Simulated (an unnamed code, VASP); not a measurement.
Sr in VASP and in the unnamed code

```
Sr
1.0
     0.00000    2.89632    2.89632
     2.89632    0.00000    2.89632
     2.89632    2.89632    0.00000
Sr
1
Direct
  0.00000 0.00000 0.00000
```

Alike in both runs: functional LDA; k mesh 13 × 13 × 13; occupations fermi-dirac, width 0.05 eV; no spin polarisation.

The unnamed code relaxed the structure, and its values are those at the end. VASP's run is a single point on that final structure, the one shown.

|  | VASP | unnamed code |
| --- | --- | --- |
| version | VASP 6.6.1 | unnamed code |
| potentials or method | VASP PAW LDA potentials, release 64 (Sr_sv) | PAW with the unnamed code's default frozen-core files, scalar-relativistic |
| plane-wave cutoff (eV) | 520 | 420 |
| valence electrons in the cell | 10 | 10 |

|  | VASP | unnamed code | unnamed code less VASP |
| --- | --- | --- | --- |
| pressure (GPa) | 0.0 | 0.0 | 0.00 |

LDA's correlation is that of Perdew and Zunger in VASP and of Perdew and Wang (1992) in the unnamed code.

Run times:

|  | VASP | unnamed code |
| --- | --- | --- |
| wall time | not given | 7 s |
| run on | 1 core | 1 thread |
| processor | virtual AMD Turin | Arm Neoverse V2 |
| launch command | `mpirun -np 1 vasp_std > vasp.out` | `dft run input.yaml --threads 1 --pin off --max-ram 2048MiB --backend cpu --events-out ev --progress --plain --runs-dir out` |

Each time is that of a single run on a host shared with other jobs, which can slow it. The unnamed code's time covers its whole relaxation, of 4 steps. The unnamed code was a development build.
